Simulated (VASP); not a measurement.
# InAs (F-43m) in VASP: a series of runs

InAs is run at these levels: PBE; tasks: single point.

All numbers are computed with VASP 6.6.1; they aren't measurements. Logs are shortened: lines on timing, memory, paths and dates and some standing lists are left out, and cuts for length are marked.

### 1 The cell of the first run

It takes space group F-43m (No. 216, cubic). The conventional cell has a = 6.103 Å, b = 6.103 Å, c = 6.103 Å, α = 90.00°, β = 90.00°, γ = 90.00°. In (site symmetry -43m) has 4 As at 2.64 Å within 3.5 Å. As (site symmetry -43m) has 4 In at 2.64 Å within 3.5 Å.

### 2 Single point, PBE (28.41 Å³/atom)

The input, INCAR:

```
SYSTEM = InAs
PREC     = Accurate       ! precision mode
ENCUT    = 500            ! plane-wave cutoff, eV
EDIFF    = 1E-6           ! SCF threshold, eV
ISMEAR   = 0              ! smearing method
SIGMA    = 0.05           ! smearing width, eV
LREAL    = .False.        ! projectors in reciprocal space
LASPH    = .True.         ! aspherical terms in the spheres
NELM     = 120            ! most SCF steps
ALGO     = Normal         ! electronic algorithm
ISIF     = 2              ! what is computed and relaxed
LWAVE    = .False.        ! write WAVECAR
LCHARG   = .False.        ! write CHGCAR
GGA      = PE             ! functional
NBANDS   = 16             ! bands
GGA_COMPAT= .False.
```

The input, KPOINTS:

```
regular mesh
0
Gamma
  14 14 14
  0 0 0
```

The input, POSCAR:

```
InAs
1.0
    0.0000000000      3.0512524973      3.0512524973
    3.0512524973      0.0000000000      3.0512524973
    3.0512524973      3.0512524973      0.0000000000
In As
1 1
Direct
    0.0000000000      0.0000000000      0.0000000000
    0.2500000000      0.2500000000      0.2500000000
```

Potentials or basis: VASP PAW PBE potentials, release 64 (In_d, As).

Run with:

```
$ cat potpaw_PBE.64/In_d/POTCAR potpaw_PBE.64/As/POTCAR > POTCAR
$ mpirun -np 1 vasp_std > vasp.out
```

OUTCAR:

```text
SYSTEM = InAs
   PREC = Accurate
   ENCUT = 500
   EDIFF = 1E-6
   ISMEAR = 0
   LREAL = .False.
   LASPH = .True.
   NELM = 120
   ISIF = 2
   GGA = PE

 ion  position               nearest neighbor table
   1  0.000  0.000  0.000-   2 2.64   2 2.64   2 2.64   2 2.64
   2  0.250  0.250  0.250-   1 2.64   1 2.64   1 2.64   1 2.64

  LATTYP: Found a face centered cubic cell.
 ALAT       =     6.1025049946

  Lattice vectors:

 A1 = (   0.0000000000,   3.0512524973,   3.0512524973)
 A2 = (   3.0512524973,   0.0000000000,   3.0512524973)
 A3 = (   3.0512524973,   3.0512524973,   0.0000000000)

Analysis of symmetry for initial positions (statically):
=====================================================================
 Subroutine PRICEL returns:
 Original cell was already a primitive cell.

 Routine SETGRP: Setting up the symmetry group for a
 face centered cubic supercell.

 Subroutine GETGRP returns: Found 24 space group operations
 (whereof 24 operations were pure point group operations)
 out of a pool of 48 trial point group operations.

The static configuration has the point symmetry T_d .

Analysis of symmetry for dynamics (positions and initial velocities):
=====================================================================
 Subroutine PRICEL returns:
 Original cell was already a primitive cell.

 Routine SETGRP: Setting up the symmetry group for a
 face centered cubic supercell.

 Subroutine GETGRP returns: Found 24 space group operations
 (whereof 24 operations were pure point group operations)
 out of a pool of 48 trial point group operations.

The dynamic configuration has the point symmetry T_d .

 Subroutine INISYM returns: Found 24 space group operations
 (whereof 24 operations are pure point group operations),
 and found     1 'primitive' translations

----------------------------------------------------------------------------------------

                                     Primitive cell

  volume of cell :      56.8152

  direct lattice vectors                    reciprocal lattice vectors
     0.000000000  3.051252497  3.051252497    -0.163867133  0.163867133  0.163867133
     3.051252497  0.000000000  3.051252497     0.163867133 -0.163867133  0.163867133
     3.051252497  3.051252497  0.000000000     0.163867133  0.163867133 -0.163867133

  length of vectors
     4.315122664  4.315122664  4.315122664     0.283826201  0.283826201  0.283826201

  position of ions in fractional coordinates (direct lattice)
     0.000000000  0.000000000  0.000000000
     0.250000000  0.250000000  0.250000000

  ion indices of the primitive-cell ions
   primitive index   ion index
                 1           1
                 2           2

----------------------------------------------------------------------------------------

 KPOINTS: regular mesh

Automatic generation of k-mesh.
 Grid dimensions read from file:
 generate k-points for:   14   14   14

 Generating k-lattice:

  Cartesian coordinates                     Fractional coordinates (reciprocal lattice)
    -0.011704795  0.011704795  0.011704795     0.071428571  0.000000000  0.000000000
     0.011704795 -0.011704795  0.011704795     0.000000000  0.071428571  0.000000000
     0.011704795  0.011704795 -0.011704795     0.000000000  0.000000000  0.071428571

  Length of vectors
     0.020273300  0.020273300  0.020273300

  Shift w.r.t. Gamma in fractional coordinates (k-lattice)
     0.000000000  0.000000000  0.000000000

 Subroutine IBZKPT returns following result:
 ===========================================

 Found    104 irreducible k-points:

 Following reciprocal coordinates:
            Coordinates               Weight
  0.000000  0.000000  0.000000      1.000000
  0.071429  0.000000  0.000000      8.000000
  0.142857  0.000000  0.000000      8.000000
  0.214286  0.000000  0.000000      8.000000
  0.285714  0.000000  0.000000      8.000000
  0.357143  0.000000  0.000000      8.000000
[... 16 lines left out ...]
  0.214286  0.142857  0.000000     24.000000
  0.285714  0.142857  0.000000     24.000000
 [... further k-points ...]
   k-points           NKPTS =    104   k-points in BZ     NKDIM =    104   number of bands    NBANDS=     16
   number of dos      NEDOS =    301   number of ions     NIONS =      2
   total plane-waves  NPLWV =  32768
   dimension x,y,z NGX =    32 NGY =   32 NGZ =   32
   dimension x,y,z NGXF=    64 NGYF=   64 NGZF=   64
   ions per type =               1   1
   NGX,Y,Z   is equivalent  to a cutoff of  12.33, 12.33, 12.33 a.u.
   NGXF,Y,Z  is equivalent  to a cutoff of  24.66, 24.66, 24.66 a.u.
 SYSTEM =  InAs
   PREC   = accura    normal or accurate (medium, high low for compatibility)
   ISTART =      0    job   : 0-new  1-cont  2-samecut
   ICHARG =      2    charge: 1-file 2-atom 10-const
   ISPIN  =      1    spin polarized calculation?
   LNONCOLLINEAR =      F non collinear calculations
   LSORBIT =      F    spin-orbit coupling
   LASPH  =      T    aspherical Exc in radial PAW
   ENCUT  =  500.0 eV  36.75 Ry    6.06 a.u.   7.87  7.87  7.87*2*pi/ulx,y,z
   NELM   =    120;   NELMIN=  2; NELMDL= -5     # of ELM steps
   EDIFF  = 0.1E-05   stopping-criterion for ELM
   LREAL  =      F    real-space projection
   EDIFFG = 0.1E-04   stopping-criterion for IOM
   NSW    =      0    number of steps for IOM
   IBRION =     -1    ionic relax: 0-MD 1-quasi-New 2-CG
   NFREE  =      0    steps in history (QN), initial steepest desc. (CG)
   ISIF   =      2    stress and relaxation
   ISYM   =      2    0-nonsym 1-usesym 2-fastsym
   POTIM  = 0.5000    time-step for ionic-motion
   TEBEG  =    0.0;   TEEND  =   0.0 temperature during run
   PSTRESS=    0.0 pullay stress
   NELECT =      18.0000    total number of electrons
   NUPDOWN=      -1.0000    fix difference up-down
   EMIN   =  10.00;   EMAX   =-10.00  energy-range for DOS
   EFERMI =   0.00;   METHOD = LEGACY
   ISMEAR =     0;   SIGMA  =   0.05  broadening in eV -4-tet -1-fermi 0-gaus
   EFERMI_NEDOS =   21; number of points for ismear=-14 and -15
   IALGO  =     38    algorithm
   IMIX   =      4    mixing-type and parameters
     AMIX     =   0.40;   BMIX     =  1.00
     AMIX_MAG =   1.60;   BMIX_MAG =  1.00
  volume/ion in A,a.u.               =      28.41       191.70
  Fermi-wavevector in a.u.,A,eV,Ry     =   1.116034  2.108999 16.946497  1.245532
  Thomas-Fermi vector in A             =   2.252644
   LORBIT       =      0    0 simple, 1 ext, 2 COOP (PROOUT), +10 PAW based schemes
   GGA     = PE    functional components
   LHFCALC =     F    Hartree Fock is set to
   AEXX    =    0.0000 exact exchange contribution
   IVDW    =     0    specifies the selected vdW correction
   LEPSILON=     F    determine dielectric tensor
   LRPA    =     F    only Hartree local field effects (RPA)
 non-spin polarized calculation
 Gauss-broadening in eV      SIGMA  =   0.05
  energy-cutoff  :      500.00
  volume of cell :       56.82
 maximum number of plane-waves:      1464
   NGX = 15   NGY = 15   NGZ = 15

 number of electron      17.9999994 magnetization

 Free energy of the ion-electron system (eV)
  ---------------------------------------------------
  ext. energy  EPLUGINS =         0.00000000
  ---------------------------------------------------
  free energy    TOTEN  =        -7.70310470 eV

  energy without entropy =       -7.70306624  energy(sigma->0) =       -7.70308547

 E-fermi :   4.2542     XC(G=0):  -8.9739

 val. band max:        4.2330361135   @ k =   0.0000   0.0000   0.0000
 cond. band min:       4.8690551906   @ k =   0.0714   0.0000   0.0000
 fundamental gap:      0.6360190771
 Fermi energy:         4.2541586232

 k-point     1 :       0.0000    0.0000    0.0000
  band No.  band energies     occupation
      1     -10.1038      2.00000
      2     -10.1038      2.00000
      3     -10.1038      2.00000
      4      -9.9890      2.00000
      5      -9.9890      2.00000
      6      -7.4544      2.00000
[... 8 lines left out ...]
     15      13.8442      0.00000
     16      13.8442      0.00000

 k-point     2 :       0.0714    0.0000    0.0000
  band No.  band energies     occupation
      1     -10.1098      2.00000
      2     -10.1020      2.00000
      3     -10.1020      2.00000
      4      -9.9890      2.00000
      5      -9.9890      2.00000
      6      -7.4036      2.00000
[... 8 lines left out ...]
     15      13.3861      0.00000
     16      13.3861      0.00000

 k-point     3 :       0.1429    0.0000    0.0000
  band No.  band energies     occupation
      1     -10.1264      2.00000
      2     -10.0970      2.00000
      3     -10.0970      2.00000
      4      -9.9890      2.00000
      5      -9.9890      2.00000
      6      -7.2553      2.00000
[... 8 lines left out ...]
     15      12.8999      0.00000
     16      12.8999      0.00000

 k-point     4 :       0.2143    0.0000    0.0000
  band No.  band energies     occupation
      1     -10.1493      2.00000
      2     -10.0904      2.00000
      3     -10.0904      2.00000
      4      -9.9884      2.00000
      5      -9.9884      2.00000
      6      -7.0224      2.00000
[... 8 lines left out ...]
     15      12.7091      0.00000
     16      12.7091      0.00000
[... 324 lines left out ...]
 k-point    22 :       0.1429    0.1429    0.0000
  band No.  band energies     occupation
      1     -10.1406      2.00000
      2     -10.0903      2.00000
      3     -10.0903      2.00000
      4      -9.9942      2.00000
      5      -9.9851      2.00000
      6      -7.1894      2.00000
[... 8 lines left out ...]
     15      13.1332      0.00000
     16      14.0626      0.00000

 k-point    23 :       0.2143    0.1429    0.0000
  band No.  band energies     occupation
      1     -10.1587      2.00000
      2     -10.0843      2.00000
      3     -10.0833      2.00000
      4      -9.9966      2.00000
      5      -9.9833      2.00000
      6      -7.0173      2.00000
[... 8 lines left out ...]
     15      13.7694      0.00000
     16      13.9480      0.00000

 k-point    24 :       0.2857    0.1429    0.0000
  band No.  band energies     occupation
      1     -10.1787      2.00000
      2     -10.0789      2.00000
      3     -10.0762      2.00000
      4      -9.9976      2.00000
      5      -9.9815      2.00000
      6      -6.7703      2.00000
[... 8 lines left out ...]
     15      13.9397      0.00000
     16      13.9545      0.00000

 [... further k-points ...]

------------------------ aborting loop because EDIFF is reached ----------------------------------------

  FORCE on cell =-STRESS in cart. coord.  units (eV):
  Direction    XX          YY          ZZ          XY          YZ          ZX
  --------------------------------------------------------------------------------------
  -------------------------------------------------------------------------------------
  Total        0.7974550      0.7974550      0.7974550      0.0000000      0.0000000     -0.0000000
  in kB       22.4880785     22.4880785     22.4880785      0.0000000      0.0000000     -0.0000000
  external PRESSURE =      22.4880785 kB  Pullay stress =       0.0000000 kB

 VOLUME and BASIS-vectors are now :
 -----------------------------------------------------------------------------
  energy-cutoff  :      500.00
  volume of cell :       56.82
      direct lattice vectors                 reciprocal lattice vectors
     0.000000000  3.051252497  3.051252497    -0.163867133  0.163867133  0.163867133
     3.051252497  0.000000000  3.051252497     0.163867133 -0.163867133  0.163867133
     3.051252497  3.051252497  0.000000000     0.163867133  0.163867133 -0.163867133

 POSITION                                       TOTAL-FORCE (eV/Angst)
 -----------------------------------------------------------------------------------
      0.00000      0.00000      0.00000        -0.000000      0.000000     -0.000000
      1.52563      1.52563      1.52563         0.000000     -0.000000      0.000000
 -----------------------------------------------------------------------------------
    total drift:                               -0.000000     -0.000000     -0.000000

  FREE ENERGIE OF THE ION-ELECTRON SYSTEM (eV)
  ---------------------------------------------------
  free  energy   TOTEN  =        -7.7031046963 eV

  energy  without entropy=       -7.7030662415  energy(sigma->0) =       -7.70308547
```

Wall time 45 s (1 thread of Intel Xeon 8481C, shared host); peak memory 0.24 GiB.

What came out:

```
Free energy            : -7.7031 eV
Pressure               : 2.2 GPa
Band gap on the k mesh : zero (filled and empty bands touch)
```

Levels at points of the mesh, in eV from the Fermi level:
| k point | band 7 | band 8 | band 9 | band 10 | band 11 | band 12 |
| --- | --- | --- | --- | --- | --- | --- |
| (0.00, 0.00, 0.00) | -0.36 | -0.02 | -0.02 | -0.02 | 3.88 | 3.88 |
| (0.50, 0.00, 0.00) | -5.65 | -0.97 | -0.97 | 0.88 | 4.64 | 4.64 |
| (0.50, 0.50, 0.00) | -5.74 | -2.25 | -2.25 | 1.57 | 2.04 | 8.99 |

Caveat: semilocal functionals underestimate gaps, and a narrow one can read as zero; spin-orbit coupling is left out, which moves the levels of the heavy elements.

(Part 1 of 2 ends here.)

The gap in the log of VASP goes by the Fermi energy; the results here count the filled bands.